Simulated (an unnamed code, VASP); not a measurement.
Two plane-wave programs on C

Contents of POSCAR:

```
C
1.0
    0.0000000000      1.7785000000      1.7785000000
    1.7785000000      0.0000000000      1.7785000000
    1.7785000000      1.7785000000      0.0000000000
C
2
Direct
    0.0000000000      0.0000000000      0.0000000000
    0.2500000000      0.2500000000      0.2500000000
```

Contents of INCAR.step1:

```
  ALGO = Normal
  EDIFF = 1E-5
  EDIFFG = -0.005
  ENCUT = 660
  GGA = PE
  GGA_COMPAT = False
  IBRION = 2
  ISIF = 3
  ISMEAR = 0
  LASPH = True
  LCHARG = False
  LREAL = False
  LWAVE = True
  NELM = 120
  NELMIN = 4
  NSW = 100
  PREC = Accurate
  SIGMA = 0.02
```

The input INCAR.step2:

```
  ALGO = Normal
  EDIFF = 1E-7
  EDIFFG = -0.005
  ENCUT = 660
  GGA_COMPAT = False
  IBRION = 2
  ISIF = 3
  ISMEAR = 0
  ISTART = 1
  LASPH = True
  LCHARG = False
  LMIXTAU = True
  LREAL = False
  LWAVE = False
  METAGGA = R2SCAN
  NELM = 120
  NELMIN = 4
  NSW = 80
  PREC = Accurate
  SIGMA = 0.02
```

File KPOINTS:

```
k-points
0
Gamma
  26 26 26
```

Input for the unnamed code:

```yaml
crystal:
  lattice:
    - [0.0, 1.7785, 1.7785]
    - [1.7785, 0.0, 1.7785]
    - [1.7785, 1.7785, 0.0]
  atoms:
    - { symbol: C, position: [0.0, 0.0, 0.0] }
    - { symbol: C, position: [0.25, 0.25, 0.25] }
scf:
  occupations: { method: gaussian, width: 0.02 }
output:
  forces: true
  stress: true
  eigenvalues: true
kpoints:
  mp_grid: { grid: [26, 26, 26] }
hamiltonian:
  xc: r2scan
relax:
  f_tol: 0.005
  adjacent_minimum: "off"
  cell: { stress_tol: 0.02 }
```

Alike in both runs: task relaxation of cell and atoms; functional r2SCAN; k mesh 26 × 26 × 26; occupations gaussian, width 0.02 eV; no spin polarisation.

|  | VASP | unnamed code |
| --- | --- | --- |
| version | VASP 6.6.1 | unnamed code |
| potentials or method | VASP PAW PBE potentials, release 64 (C) | scalar-relativistic, plane waves, PAW |
| plane-wave cutoff (eV) | 660 | 500 |
| valence electrons in the cell | 8 | 8 |

```tsv
	VASP	unnamed code	unnamed code less VASP
gap on the k mesh at the Fermi level, each at its own relaxed structure (eV)	4.34	4.37	+0.029
relaxed volume (Å³/atom)	5.64	5.64	-0.001
relaxed length of the cell vector where the two differ most in proportion (Å)	2.518	2.518	-0.0002
```

VASP's potentials were made for PBE, not for r2SCAN.

Run times:

|  | unnamed code | VASP |
| --- | --- | --- |
| wall time | 3.2 s | not given |
| run on | 4 threads | 1 core |
| processor | AMD EPYC 9R45 (Zen 5) | virtual AMD Turin |
| launch command | `dft run input.yaml --threads 4 --pin off --max-ram 14336MiB --backend cpu --events-out ev --progress --plain --runs-dir out` | `mpirun -np 1 vasp_std > vasp.out` |

Each run was timed once on a shared host, so it is rough. The unnamed code's time covers its whole relaxation, of 4 steps. The unnamed code was a development build. These times show the scale of the cost.
